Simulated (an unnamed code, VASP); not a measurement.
## AgO2 in VASP and in the unnamed code

```
Ag O
1.0
    -2.44712    2.44712    3.03418
     2.44712   -2.44712    3.03418
     2.44712    2.44712   -3.03418
Ag O
2 4
Direct
  0.25000 0.25000 0.00000
  0.75000 0.75000 0.00000
  0.59808 0.09808 0.69617
  0.09808 0.40192 0.50000
  0.40192 0.90192 0.30383
  0.90192 0.59808 0.50000
```

Change from the starting cell: species swapped into the TiSb2 type (I4/mcm, No. 140).

Alike in both runs: functional PBE; k mesh 10 × 10 × 10; occupations gaussian, width 0.1 eV; no spin polarisation.

The unnamed code relaxed the structure, and its values are those at the end. VASP's run is a single point on that final structure, the one shown.

|  | VASP | unnamed code |
| --- | --- | --- |
| version | VASP 6.6.1 | unnamed code |
| potentials or method | VASP PAW PBE potentials, release 64 (Ag_sv_GW, O) | scalar-relativistic, plane waves, PAW |
| plane-wave cutoff (eV) | 700 | 420 |
| valence electrons in the cell | 62 | 62 |

|  | VASP | unnamed code | unnamed code less VASP |
| --- | --- | --- | --- |
| gap on the k mesh at the Fermi level (eV) | none | none | - |
| pressure (GPa) | 0.2 | 0.0 | -0.21 |
| rms of the force components (eV/Å) | 0.161 | 0.001 | -0.1601 |

A gap of «none» marks a metal or a gap that the smearing closes. One of these differences is far larger than is usual between the two programs; its cause wasn't traced.

Time and hardware:

- unnamed code: 39 s of wall time on 1 thread of an Intel Xeon 6975P-C (Granite Rapids), started by `dft run input.yaml --threads 1 --pin off --max-ram 2560MiB --backend cpu --events-out ev --progress --plain --runs-dir out`.

Each time is that of a single run on a host shared with other jobs, which can slow it. The unnamed code's time covers its whole relaxation, of 5 steps. The unnamed code was a development build.
